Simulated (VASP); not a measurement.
Input of a VASP 6.6.1 run:

INCAR

```
SYSTEM = NiO
  ALGO = Normal
  EDIFF = 1E-6
  ENCUT = 700
  GGA = PS
  GGA_COMPAT = .FALSE.
  ISIF = 2
  ISMEAR = 0
  ISPIN = 2
  LASPH = .TRUE.
  LCHARG = .FALSE.
  LDAU = .TRUE.
  LDAUJ = 0 0
  LDAUL = 2 -1
  LDAUPRINT = 1
  LDAUTYPE = 2
  LDAUU = 7.2 0
  LMAXMIX = 4
  LORBIT = 11
  LREAL = .FALSE.
  LWAVE = .FALSE.
  MAGMOM = 2 -2 0 0
  NBANDS = 36
  NELM = 200
  PREC = Accurate
  SIGMA = 0.05
```

KPOINTS

```
k-points
0
G
  6 6 6
  0 0 0
```

File POSCAR:

```
NiO
1.0
    0.0000000000      2.0913095126      2.0913095126
    4.1826190252      2.0913095126      2.0913095126
    4.1826190252      4.1826190252      0.0000000000
Ni O
2 2
Direct
    0.0000000000      0.0000000000      0.0000000000
    0.0000000000      0.0000000000      0.5000000000
    0.5000000000      0.5000000000      0.0000000000
    0.5000000000      0.5000000000      0.5000000000
```

Potentials or basis: VASP PAW PBE potentials, release 64 (Ni_sv_GW, O).

The run is started by

```bash
$ cat potpaw_PBE.64/Ni_sv_GW/POTCAR potpaw_PBE.64/O/POTCAR > POTCAR
$ mpirun -np 1 vasp_std > vasp.out
```

Estimate the net moment.

0.00 μB per cell.

Predict the pressure.

0.6 GPa.

Stress tensor (GPa, compression positive):
```
0.48 0.00 0.00
0.00 0.60 0.00
0.00 0.00 0.60
```

Caveat: the PAW data sets were made with another functional, which shifts forces and pressure a little. The state reached can hang on the start; a lower one may exist.

Time and hardware: the PBEsol+U single point behind this (4 atoms in its input) took 5.4 min on one MPI rank of Intel Xeon Platinum 8488C (Sapphire Rapids). The host was shared with other jobs.
